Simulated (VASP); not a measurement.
Set up this calculation in VASP 6.6.1, as the native input.

```yaml
Task: single point
Functional: PBE
Potentials_or_basis: VASP PAW PBE potentials, release 64 (Si)
Cutoff: 500 eV
k_mesh: 2 × 2 × 2
Occupations: gaussian, width 0.01 eV
Spin: no spin polarisation
Dipole_correction: no
Further_INCAR_settings: ALGO = Normal; EDIFF = 1e-06; NBANDS = 46
```

The structure of Si lies in POSCAR:

```
Si
1.0
    0.0000000000      5.4700937624     -5.4700937624
    5.4700937624      5.4700937624      0.0000000000
    5.4700937624      0.0000000000     -5.4700937624
Si
16
Direct
    0.1250000000      0.1250000000      0.1250000000
    0.1250000000      0.6250000000      0.1250000000
    0.6250000000      0.1250000000      0.1250000000
    0.6250000000      0.6250000000      0.1250000000
    0.1250000000      0.1250000000      0.6250000000
    0.1250000000      0.6250000000      0.6250000000
    0.6250000000      0.1250000000      0.6250000000
    0.6250000000      0.6250000000      0.6250000000
    0.2500000000      0.7500000000      0.2500000000
    0.2500000000      0.2500000000      0.2500000000
    0.7500000000      0.7500000000      0.2500000000
    0.7500000000      0.2500000000      0.2500000000
    0.2500000000      0.7500000000      0.7500000000
    0.2500000000      0.2500000000      0.7500000000
    0.7500000000      0.7500000000      0.7500000000
    0.7500000000      0.2500000000      0.7500000000
```

The input as run:

INCAR

```
SYSTEM = Si
PREC = Accurate
ENCUT = 500
EDIFF = 1E-6
ISMEAR = 0
SIGMA = 0.01
LREAL = .False.
LASPH = .True.
NELM = 120
ALGO = Normal
ISIF = 2
LWAVE = .False.
LCHARG = .True.
GGA = PE
LELF = .True.
LVHAR = .True.
NBANDS = 46
GGA_COMPAT = .False.
```

KPOINTS

```
regular mesh
0
Gamma
  2 2 2
  0 0 0
```

Potentials or basis: VASP PAW PBE potentials, release 64 (Si).

Launch:

```console
$ cat potpaw_PBE.64/Si/POTCAR > POTCAR
$ mpirun -np 1 vasp_std > vasp.out
```

It gave:

- Pressure: 0.5 GPa
- Band gap on the k mesh: 0.74 eV

Caveat: the k points lie up to 0.50 Å⁻¹ apart.

It took 76 s on 1 thread of Intel Xeon 8481C, on a shared host, peak memory 0.4 GiB.
